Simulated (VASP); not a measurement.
# Zn4Ge4As5P3 (P1) in VASP: single point with HSE06

Aim: the single point of Zn4Ge4As5P3 with HSE06.

Program: VASP 6.6.1. These are calculated values, not measurements. Logs are shortened: lines on timing, memory, paths and dates and some standing lists are left out, and cuts for length are marked.

### 1 The cell of the first run

The typed cell holds 64 atoms: a = 11.128 Å, b = 11.138 Å, c = 11.002 Å, α = 90.00°, β = 90.00°, γ = 90.01°.

### 2 Single point, HSE06

Input file POSCAR:

```
Zn4Ge4As5P3
1.0
   11.1284010000     -0.0007470000     -0.0001730000
   -0.0007470000     11.1381060000     -0.0001730000
   -0.0001700000     -0.0001700000     11.0019800000
Zn Ge As P
16 16 20 12
Direct
    0.0044200000      0.9944320000      0.9941000000
    0.0045540000      0.4953900000      0.9953470000
    0.4994330000      0.0009240000      0.9987920000
    0.4989720000      0.5024390000      0.0111660000
    0.9950440000      0.2444640000      0.2575280000
    0.9940330000      0.7439900000      0.2562870000
    0.5001250000      0.2608960000      0.2504590000
    0.4999720000      0.7405300000      0.2516680000
    0.2457100000      0.9944020000      0.7539110000
    0.2451620000      0.4963720000      0.7428180000
    0.7554410000      0.9944500000      0.7450460000
    0.7435970000      0.5047910000      0.7439020000
    0.2543320000      0.2557030000      0.5062680000
    0.2499610000      0.7390950000      0.4981370000
    0.7484730000      0.2517700000      0.4899940000
    0.7537720000      0.7467620000      0.5060970000
    0.9960250000      0.0006830000      0.5007350000
    0.0000080000      0.5063110000      0.5000450000
    0.5005730000      0.0004900000      0.4993560000
    0.5014970000      0.5011290000      0.4993990000
    0.2505330000      0.0021070000      0.2497430000
    0.2550810000      0.5008470000      0.2495330000
    0.7522850000      0.0027990000      0.2525080000
    0.7488190000      0.5048890000      0.2541780000
    0.2504650000      0.2583380000      0.0001790000
    0.2482570000      0.7518960000      0.9961210000
    0.7506190000      0.2520830000      0.0004110000
    0.7491400000      0.7472980000      0.0037000000
    0.0028790000      0.2547830000      0.7528050000
    0.0036240000      0.7526920000      0.7464540000
    0.4993070000      0.2559180000      0.7468590000
    0.5013480000      0.7464290000      0.7462240000
    0.1223360000      0.1266570000      0.1225990000
    0.1236080000      0.6247910000      0.1247420000
    0.6229090000      0.1276510000      0.1263440000
    0.1258020000      0.1253450000      0.6267190000
    0.6277700000      0.1266710000      0.6240830000
    0.3767880000      0.8729460000      0.1257740000
    0.8767660000      0.3765050000      0.1289640000
    0.8775620000      0.8743490000      0.1265730000
    0.3759500000      0.1295320000      0.3753630000
    0.1256410000      0.3759990000      0.3757250000
    0.1240860000      0.8731310000      0.3754710000
    0.6267230000      0.8715480000      0.3755600000
    0.6231900000      0.3804870000      0.8772070000
    0.6258390000      0.8733610000      0.8738030000
    0.3719960000      0.8721360000      0.6223990000
    0.8731120000      0.3765680000      0.6226340000
    0.3729310000      0.1280250000      0.8726750000
    0.3734080000      0.6201780000      0.8727940000
    0.8760250000      0.1245850000      0.8739890000
    0.8754770000      0.6231330000      0.8719050000
    0.6272600000      0.6245270000      0.1277690000
    0.1230570000      0.6251980000      0.6242220000
    0.6220790000      0.6254750000      0.6216540000
    0.3734130000      0.3774550000      0.1261590000
    0.3764670000      0.6203360000      0.3755660000
    0.8728050000      0.1219610000      0.3778210000
    0.8723580000      0.6243790000      0.3792080000
    0.6243760000      0.3805060000      0.3739560000
    0.1273600000      0.3762850000      0.8729730000
    0.1247110000      0.8711270000      0.8731310000
    0.3784940000      0.3791390000      0.6233920000
    0.8786290000      0.8730240000      0.6233210000
```

Input file INCAR.step1:

```
  ALGO = Normal
  EDIFF = 1E-5
  ENCUT = 520
  GGA = PE
  ISIF = 2
  ISMEAR = -1
  LASPH = True
  LCHARG = False
  LREAL = Auto
  LUSENCCL = False
  LWAVE = True
  NBANDS = 326
  NELM = 80
  PREC = Accurate
  SIGMA = 0.05
```

Input file INCAR.step2:

```
  ALGO = Normal
  EDIFF = 1E-6
  ENCUT = 520
  GGA = PE
  HFSCREEN = 0.2079
  ISIF = 2
  ISMEAR = -1
  ISTART = 1
  LASPH = True
  LCHARG = False
  LHFCALC = True
  LREAL = Auto
  LUSENCCL = False
  LWAVE = False
  NBANDS = 326
  NELM = 80
  PREC = Accurate
  PRECFOCK = Fast
  SIGMA = 0.05
```

Input file KPOINTS:

```
k-points
0
Gamma
  1 1 1
```

Potentials or basis: VASP PAW PBE potentials, release 64 (Zn, Ge_d, As, P).

The run is started by

```
$ cat potpaw_PBE.64/Zn/POTCAR potpaw_PBE.64/Ge_d/POTCAR potpaw_PBE.64/As/POTCAR potpaw_PBE.64/P/POTCAR > POTCAR
$ cp INCAR.step1 INCAR
$ mpirun -np 1 vasp_gam > vasp.out
$ cp INCAR.step2 INCAR
$ mpirun -np 1 vasp_gam > vasp.out
```

OUTCAR:

```text
EDIFF = 1E-6
   ENCUT = 520
   GGA = PE
   HFSCREEN = 0.2079
   ISIF = 2
   ISMEAR = -1
   ISTART = 1
   LASPH = True
   LHFCALC = True
   LREAL = Auto
   NELM = 80
   PREC = Accurate
   PRECFOCK = Fast

 ion  position               nearest neighbor table
   1  0.004  0.994  0.994-  62 2.33  33 2.43  51 2.43  40 2.43
   2  0.005  0.495  0.995-  61 2.33  34 2.42  52 2.44  39 2.44
   3  0.499  0.001  0.999-  38 2.42  35 2.42  46 2.43  49 2.43
   4  0.499  0.502  0.011-  56 2.34  53 2.35  45 2.43  50 2.45
   5  0.995  0.244  0.258-  58 2.34  39 2.43  33 2.44  42 2.44
   6  0.994  0.744  0.256-  59 2.33  40 2.41  43 2.43  34 2.44
[... 56 lines left out ...]
  63  0.378  0.379  0.623-  13 2.34  31 2.35  20 2.36  10 2.37
  64  0.879  0.873  0.623-  11 2.35  17 2.36  30 2.36  16 2.36

  LATTYP: Found a triclinic cell.
 ALAT       =    15.7437431749
 B/A-ratio  =     0.7068459453
 C/A-ratio  =     0.6988160236
 COS(alpha) =     0.0000309965
 COS(beta)  =     0.0000438291
 COS(gamma) =     0.7067510092

  Lattice vectors:

 A1 = (  11.1276540000,  11.1373590000,  -0.0003460000)
 A2 = (  11.1284010000,  -0.0007470000,  -0.0001730000)
 A3 = (   0.0001700000,   0.0001700000, -11.0019800000)

Analysis of symmetry for initial positions (statically):
=====================================================================
 Subroutine PRICEL returns:
 Original cell was already a primitive cell.

 Routine SETGRP: Setting up the symmetry group for a
 triclinic supercell.

 Subroutine GETGRP returns: Found  1 space group operations
 (whereof  1 operations were pure point group operations)
 out of a pool of  2 trial point group operations.

The static configuration has the point symmetry C_1 .

Analysis of symmetry for dynamics (positions and initial velocities):
=====================================================================
 Subroutine PRICEL returns:
 Original cell was already a primitive cell.

 Routine SETGRP: Setting up the symmetry group for a
 triclinic supercell.

 Subroutine GETGRP returns: Found  1 space group operations
 (whereof  1 operations were pure point group operations)
 out of a pool of  2 trial point group operations.

The dynamic configuration has the point symmetry C_1 .

 Subroutine INISYM returns: Found  1 space group operations
 (whereof  1 operations are pure point group operations),
 and found     1 'primitive' translations

----------------------------------------------------------------------------------------

                                     Primitive cell

  volume of cell :    1363.6878

  direct lattice vectors                    reciprocal lattice vectors
    11.128401000 -0.000747000 -0.000173000     0.089860170  0.000006027  0.000001389
    -0.000747000 11.138106000 -0.000173000     0.000006027  0.089781872  0.000001387
    -0.000170000 -0.000170000 11.001980000     0.000001413  0.000001412  0.090892730

  length of vectors
    11.128401026 11.138106026 11.001980003     0.089860170  0.089781872  0.090892730

  position of ions in fractional coordinates (direct lattice)
     0.004420000  0.994432000  0.994100000
     0.004554000  0.495390000  0.995347000
     0.499433000  0.000924000  0.998792000
     0.498972000  0.502439000  0.011166000
     0.995044000  0.244464000  0.257528000
     0.994033000  0.743990000  0.256287000
[... 56 lines left out ...]
     0.378494000  0.379139000  0.623392000
     0.878629000  0.873024000  0.623321000

  ion indices of the primitive-cell ions
   primitive index   ion index
                 1           1
                 2           2
                 3           3
                 4           4
                 5           5
                 6           6
[... 56 lines left out ...]
                63          63
                64          64

----------------------------------------------------------------------------------------

 KPOINTS: k-points

Automatic generation of k-mesh.
 Grid dimensions read from file:
 generate k-points for:    1    1    1

 Generating k-lattice:

  Cartesian coordinates                     Fractional coordinates (reciprocal lattice)
     0.089860170  0.000006027  0.000001389     1.000000000  0.000000000  0.000000000
     0.000006027  0.089781872  0.000001387    -0.000000000  1.000000000  0.000000000
     0.000001413  0.000001412  0.090892730    -0.000000000  0.000000000  1.000000000

  Length of vectors
     0.089860170  0.089781872  0.090892730

  Shift w.r.t. Gamma in fractional coordinates (k-lattice)
     0.000000000  0.000000000  0.000000000

 Subroutine IBZKPT returns following result:
 ===========================================

 Found      1 irreducible k-points:

 Following reciprocal coordinates:
            Coordinates               Weight
  0.000000  0.000000  0.000000      1.000000
   k-points           NKPTS =      1   k-points in BZ     NKDIM =      1   number of bands    NBANDS=    326
   number of dos      NEDOS =    301   number of ions     NIONS =     64
   total plane-waves  NPLWV = 592704
   dimension x,y,z NGX =    84 NGY =   84 NGZ =   84
   dimension x,y,z NGXF=   168 NGYF=  168 NGZF=  168
   ions per type =              16  16  20  12
   NGX,Y,Z   is equivalent  to a cutoff of  12.55, 12.54, 12.69 a.u.
   NGXF,Y,Z  is equivalent  to a cutoff of  25.10, 25.08, 25.39 a.u.
 SYSTEM =  unknown system
   PREC   = accura    normal or accurate (medium, high low for compatibility)
   ISTART =      1    job   : 0-new  1-cont  2-samecut
   ICHARG =      0    charge: 1-file 2-atom 10-const
   ISPIN  =      1    spin polarized calculation?
   LNONCOLLINEAR =      F non collinear calculations
   LSORBIT =      F    spin-orbit coupling
   LASPH  =      T    aspherical Exc in radial PAW
   ENCUT  =  520.0 eV  38.22 Ry    6.18 a.u.  20.69 20.71 20.46*2*pi/ulx,y,z
   NELM   =     80;   NELMIN=  2; NELMDL=  0     # of ELM steps
   EDIFF  = 0.1E-05   stopping-criterion for ELM
   LREAL  =      T    real-space projection
   EDIFFG = 0.1E-04   stopping-criterion for IOM
   NSW    =      0    number of steps for IOM
   IBRION =     -1    ionic relax: 0-MD 1-quasi-New 2-CG
   NFREE  =      0    steps in history (QN), initial steepest desc. (CG)
   ISIF   =      2    stress and relaxation
   ISYM   =      3    0-nonsym 1-usesym 2-fastsym
   POTIM  = 0.5000    time-step for ionic-motion
   TEBEG  =    0.0;   TEEND  =   0.0 temperature during run
   PSTRESS=    0.0 pullay stress
   NELECT =     576.0000    total number of electrons
   NUPDOWN=      -1.0000    fix difference up-down
   EMIN   =  10.00;   EMAX   =-10.00  energy-range for DOS
   EFERMI =   0.00;   METHOD = LEGACY
   ISMEAR =    -1;   SIGMA  =   0.05  broadening in eV -4-tet -1-fermi 0-gaus
   EFERMI_NEDOS =   21; number of points for ismear=-14 and -15
   IALGO  =     38    algorithm
   IMIX   =      1    mixing-type and parameters
     AMIX     =   0.40;   BMIX     =  1.00
     AMIX_MAG =   1.60;   BMIX_MAG =  1.00
  volume/ion in A,a.u.               =      21.31       143.79
  Fermi-wavevector in a.u.,A,eV,Ry     =   1.228318  2.321184 20.527982  1.508764
  Thomas-Fermi vector in A             =   2.363248
   LORBIT       =      0    0 simple, 1 ext, 2 COOP (PROOUT), +10 PAW based schemes
   GGA     = PE    functional components
   LHFCALC =     T    Hartree Fock is set to
   PRECFOCK=fast      Normal, Fast or Accurate (Low or Medium for compatibility)
   ENCUT4O =  -1.0   cutoff for four orbital integrals eV
   NKREDX  =     1    reduce k-point grid by
   NKREDY  =     1    reduce k-point grid by
   NKREDZ  =     1    reduce k-point grid by
   AEXX    =    0.2500 exact exchange contribution
   HFSCREEN=    0.2079 screening length (either q_TF or 0.3 A-1)
   HFSCREENC=   0.2079 screening length for correlation (either q_TF or 0.3 A-1)
   ENCUTFOCK=  -1.0 apply spherical cutoff to Coloumb kernel
   IVDW    =     0    specifies the selected vdW correction
   LEPSILON=     F    determine dielectric tensor
   LRPA    =     F    only Hartree local field effects (RPA)
 non-spin polarized calculation
  energy-cutoff  :      520.00
  volume of cell :     1363.69
 maximum number of plane-waves:     18361
 NGX is ok and might be reduce to    84
  NGX = 42; NGY = 42; NGZ = 42

 number of electron     576.0000130 magnetization

 Free energy of the ion-electron system (eV)
  ---------------------------------------------------
  ext. energy  EPLUGINS =         0.00000000
  ---------------------------------------------------
  free energy    TOTEN  =      -305.60907523 eV

  energy without entropy =     -305.60907413  energy(sigma->0) =     -305.60907468

 E-fermi :   4.3161     XC(G=0):  -8.0478

 val. band max:        3.5495643428   @ k =   0.0000   0.0000   0.0000
 cond. band min:       5.1200246278   @ k =   0.0000   0.0000   0.0000
 fundamental gap:      1.5704602850
 Fermi energy:         4.3161095007

 k-point     1 :       0.0000    0.0000    0.0000
  band No.  band energies     occupation
      1     -24.7501      2.00000
      2     -24.7466      2.00000
      3     -24.7442      2.00000
      4     -24.7177      2.00000
      5     -24.7110      2.00000
      6     -24.7063      2.00000
[... 292 lines left out ...]
    299       5.7072      0.00000
    300       5.7308      0.00000
 [bands above 300 left out]

------------------------ aborting loop because EDIFF is reached ----------------------------------------

  FORCE on cell =-STRESS in cart. coord.  units (eV):
  Direction    XX          YY          ZZ          XY          YZ          ZX
  --------------------------------------------------------------------------------------
  -------------------------------------------------------------------------------------
  Total       15.0696947     14.7668553     13.0406437      0.4898594      0.4411675     -0.9148119
  in kB       17.7051689     17.3493673     15.3212658      0.5755288      0.5183214     -1.0747995
  external PRESSURE =      16.7919340 kB  Pullay stress =       0.0000000 kB

 VOLUME and BASIS-vectors are now :
 -----------------------------------------------------------------------------
  energy-cutoff  :      520.00
  volume of cell :     1363.69
      direct lattice vectors                 reciprocal lattice vectors
    11.128401000 -0.000747000 -0.000173000     0.089860170  0.000006027  0.000001389
    -0.000747000 11.138106000 -0.000173000     0.000006027  0.089781872  0.000001387
    -0.000170000 -0.000170000 11.001980000     0.000001413  0.000001412  0.090892730

 POSITION                                       TOTAL-FORCE (eV/Angst)
 -----------------------------------------------------------------------------------
      0.04828     11.07592     10.93690        -0.034284      0.060753      0.017189
      0.05014      5.51753     10.95070        -0.030063      0.050505      0.010618
      5.55772      0.00975     10.98860        -0.001631      0.009345     -0.024368
      5.55238      5.59584      0.12267        -0.010903     -0.005548     -0.109743
     11.07302      2.72208      2.83310         0.051269      0.034907     -0.049300
     11.06140      8.28585      2.81936         0.056528      0.049063     -0.050962
[... 56 lines left out ...]
      4.21164      4.22250      6.85842         0.565029      0.040393      0.027553
      9.77698      9.72307      6.85746         0.547668      0.014312      0.072433
 -----------------------------------------------------------------------------------
    total drift:                                0.020645     -0.012552     -0.009664

  FREE ENERGIE OF THE ION-ELECTRON SYSTEM (eV)
  ---------------------------------------------------
  free  energy   TOTEN  =      -305.6090752327 eV

  energy  without entropy=     -305.6090741282  energy(sigma->0) =     -305.60907468
```

It took 18 min on 1 × NVIDIA H100 80GB with 1 thread of Intel Xeon Platinum 8481C at 2.70GHz (Sapphire Rapids), shared host; peak memory 1.8 GiB.

Results:

* Free energy: -305.6091 eV
* Pressure: 1.7 GPa
* Largest force: 0.594 eV/Å
* Band gap on the k mesh: 1.57 eV

Forces in eV/Å, atoms in the order of the input:
```
Zn  -0.034  0.061  0.017
Zn  -0.030  0.051  0.011
Zn  -0.002  0.009 -0.024
Zn  -0.011 -0.006 -0.110
Zn   0.051  0.035 -0.049
Zn   0.057  0.049 -0.051
Zn  -0.003 -0.076 -0.047
Zn   0.006  0.081 -0.005
Zn   0.039  0.044 -0.059
Zn   0.040  0.045  0.030
Zn  -0.026  0.042  0.014
Zn   0.056 -0.037  0.012
Zn  -0.048 -0.034 -0.078
Zn   0.006  0.094 -0.016
Zn   0.010  0.007  0.050
Zn  -0.031  0.037 -0.066
Ge  -0.007 -0.072 -0.027
Ge  -0.067 -0.117 -0.010
Ge  -0.053 -0.079 -0.014
Ge  -0.078 -0.063 -0.009
Ge  -0.089 -0.062 -0.003
Ge  -0.103 -0.069 -0.017
Ge  -0.095 -0.085 -0.010
Ge  -0.062 -0.080 -0.014
Ge  -0.058 -0.120 -0.031
Ge  -0.049 -0.093 -0.002
Ge  -0.044 -0.087 -0.016
Ge  -0.044 -0.069 -0.036
Ge  -0.107 -0.091 -0.024
Ge  -0.094 -0.095 -0.004
Ge  -0.078 -0.075  0.011
Ge  -0.082 -0.040 -0.007
As   0.493  0.054  0.054
As   0.482  0.011  0.057
As   0.470  0.054  0.083
As  -0.416  0.024 -0.033
As  -0.412  0.030 -0.024
As  -0.407  0.032 -0.055
As  -0.403  0.015 -0.009
As  -0.411  0.009 -0.032
As   0.015 -0.380 -0.019
As   0.033  0.460  0.082
As  -0.002  0.473  0.058
As   0.044  0.439  0.050
As  -0.001 -0.354 -0.033
As   0.026 -0.393 -0.018
As   0.478  0.008  0.088
As   0.482  0.055  0.021
As   0.023  0.474  0.076
As   0.035  0.441  0.057
As   0.057  0.469  0.031
As   0.042  0.489  0.033
P    0.530  0.011  0.085
P   -0.479  0.041 -0.020
P   -0.466  0.008 -0.045
P   -0.454  0.051  0.014
P    0.052 -0.466 -0.025
P    0.034 -0.464 -0.010
P   -0.015 -0.442  0.000
P    0.041  0.590  0.053
P    0.034 -0.452 -0.001
P    0.010 -0.449 -0.034
P    0.565  0.040  0.028
P    0.548  0.014  0.072
```

Caveat: the k points lie up to 0.57 Å⁻¹ apart; the PAW data sets were made with another functional, which shifts forces and pressure a little. A k mesh can miss the band edges.
